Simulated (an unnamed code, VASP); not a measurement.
**FeNi: VASP beside the unnamed code**

File POSCAR:

```
FeNi
1.0
    2.5330000000      0.0000000000      0.0000000000
    0.0000000000      2.5330000000      0.0000000000
    0.0000000000      0.0000000000      3.5820000000
Fe Ni
1 1
Direct
    0.0000000000      0.0000000000      0.0000000000
    0.5000000000      0.5000000000      0.5000000000
```

Contents of INCAR.step1:

```
SYSTEM = FeNi
PREC = Accurate ; ENCUT = 520
ISMEAR = 0 ; SIGMA = 0.1
LREAL = .False. ; LASPH = .True.
NELM = 150 ; ISPIN = 2
MAGMOM = 4 -2 ; LMAXMIX = 4
NBANDS = 20 ; GGA = PE
ALGO = Normal ; EDIFF = 1E-4
LWAVE = .True. ; LCHARG = .False.
```

INCAR.step2

```
SYSTEM = FeNi
PREC = Accurate ; ENCUT = 520
EDIFF = 1E-7 ; ISMEAR = 0
SIGMA = 0.1 ; LREAL = .False.
LASPH = .True. ; NELM = 150
ALGO = Normal ; ISIF = 2
LWAVE = .False. ; LCHARG = .False.
ISPIN = 2 ; MAGMOM = 4 -2
LORBIT = 11 ; LMAXMIX = 4
METAGGA = R2SCAN ; LMIXTAU = .True.
NBANDS = 20 ; ISTART = 1
```

Contents of KPOINTS:

```
Automatic mesh
0
Gamma
  16 16 12
  0 0 0
```

Input for the unnamed code:

```yaml
crystal:
  lattice:
    - [2.533, 0.0, 0.0]
    - [0.0, 2.533, 0.0]
    - [0.0, 0.0, 3.582]
  atoms:
    - { symbol: Fe, position: [0.0, 0.0, 0.0], spin: 4.0 }
    - { symbol: Ni, position: [0.5, 0.5, 0.5], spin: -2.0 }
basis:
  ecutwfc: 500
kpoints:
  mp_grid: { grid: [16, 16, 12] }
hamiltonian:
  xc: r2scan
scf:
  occupations: { method: gaussian, width: 0.1 }
  lower_state_search: "off"
output:
  forces: true
  stress: true
  eigenvalues: true
  populations: true
magnetization:
  spin_polarized: true
```

Alike in both runs: task single point; functional r2SCAN; k mesh 16 × 16 × 12; occupations gaussian, width 0.1 eV; collinear spin.

|  | VASP | unnamed code |
| --- | --- | --- |
| version | VASP 6.6.1 | unnamed code |
| potentials or method | VASP PAW PBE potentials, release 64 (Fe, Ni) | scalar-relativistic, plane waves, PAW |
| plane-wave cutoff (eV) | 520 | 500 |
| valence electrons in the cell | 18 | 34 |

```tsv
	VASP	unnamed code	unnamed code less VASP
gap on the k mesh at the Fermi level (eV)	none	none	-
pressure (GPa)	-5.4	-5.5	-0.06
traceless stress, the component that is largest in VASP (GPa)	-0.50	-0.61	-0.102
net moment per atom (μB)	1.77	1.78	+0.006
size of the moment on the site where the two differ most (μB)	0.68	0.76	+0.087
```

VASP's potentials were made for PBE, not for r2SCAN. Site moments also hang on the region over which each program counts them. A gap of «none» marks a metal or a gap that the smearing closes. VASP's potentials hold 18 valence electrons a cell and the unnamed code's 34, so a difference there can come from the potentials and not from the codes. The unnamed code's warnings: seeded moment not kept, stability check not made.

How long it took:

- unnamed code: 94 s of wall time on 1 thread of an Arm Neoverse V1, started by `dft run input.yaml --threads 1 --pin off --max-ram 2560MiB --backend cpu --events-out ev --progress --plain --runs-dir out`.

Each time is that of a single run on a host shared with other jobs, which can slow it. A run may also have computed things that aren't shown. The unnamed code was a development build. These times show the scale of the cost.
